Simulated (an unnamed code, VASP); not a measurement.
One calculation of Au3C, two programs

```
Au C
1.0
     2.94020    0.00000    0.00000
    -1.47010    2.54629    0.00000
     0.00000    0.00000   21.89749
Au C
3 1
Direct
  0.66667 0.33333 0.18267
  0.33333 0.66667 0.29452
  0.00000 0.00000 0.40632
  0.66667 0.33333 0.55109
```

Alike in both runs: task single point; functional PBE; k mesh 9 × 9 × 1; occupations gaussian, width 0.1 eV; no spin polarisation.

```csv
,VASP,unnamed code
version,VASP 6.6.1,unnamed code
potentials or method,"VASP PAW PBE potentials, release 64 (Au, C)","scalar-relativistic, plane waves, PAW"
plane-wave cutoff (eV),520,420
valence electrons in the cell,37,61
```

```tsv
	VASP	unnamed code	unnamed code less VASP
gap on the k mesh at the Fermi level (eV)	none	none	-
rms of the force components (eV/Å)	0.163	0.164	+0.0009
```

Atom by atom the forces differ by 0.003 eV/Å (rms over components). A gap of «none» marks a metal or a gap that the smearing closes. VASP's potentials hold 37 valence electrons a cell and the unnamed code's 61, so a difference there can come from the potentials and not from the codes.

Spin-orbit coupling is off throughout.

Time and hardware:

- unnamed code: 4.9 s of wall time on 1 thread of an Intel Xeon Platinum 8488C (Sapphire Rapids), started by `dft run input.yaml --threads 1 --pin off --max-ram 3072MiB --backend cpu --events-out ev --progress --plain --runs-dir out`.

Each time is that of a single run on a shared host, so it is rough. A time includes anything else that the run computed. The unnamed code was a development build.
